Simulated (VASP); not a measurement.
Here is a VASP 6.6.1 calculation.

The input INCAR:

```
PREC = Accurate
ENCUT = 520
EDIFF = 1E-6
ISMEAR = -1
SIGMA = 0.05
LREAL = F
LASPH = T
NELM = 100
ALGO = Normal
ISIF = 2
LWAVE = F
LCHARG = T
LDIPOL = T
IDIPOL = 3
DIPOL = 0.5 0.5 0.500
GGA = CA
LVHAR = T
LVACPOTAV = T
NBANDS = 43
KPAR = 2
```

The input KPOINTS:

```
Automatic mesh
0
Gamma
  16 16 1
```

File POSCAR:

```
W
1.0
    2.7147070646      0.0000000000      0.0000000000
   -0.9049023548      2.5594503657      0.0000000000
    0.0000000000      0.0000000000     24.8662000000
W
5
Direct
    0.0000000000      0.0000000000      0.3246288339
    0.5000000000      0.5000000000      0.4106519672
    0.0000000000      0.0000000000      0.5000000000
    0.5000000000      0.5000000000      0.5893480340
    0.0000000000      0.0000000000      0.6753711649
```

Potentials or basis: VASP PAW LDA potentials, release 64 (W_sv).

Run with:

```console
$ cat potpaw_LDA.64/W_sv/POTCAR > POTCAR
$ mpirun -np 2 vasp_std > vasp.out
```

Problem. Estimate the largest force.

Solution. 0.100 eV/Å.

Problem. Predict the band gap on the k mesh.

Solution. Zero (bands 35 and 36 overlap by 2.24 eV).

Forces in eV/Å, atoms in the order of the input:
```
W    0.000  0.000 -0.100
W    0.000  0.000  0.008
W    0.000  0.000  0.000
W    0.000  0.000 -0.008
W    0.000  0.000  0.100
```

Caveat: spin-orbit coupling is left out, which moves the levels of the heavy elements.

The LDA single point behind this (5 atoms in its input) took 3.7 min of wall time on 2 MPI ranks of AMD EPYC 9R45 (Zen 5). The host was shared, so the time is rough.
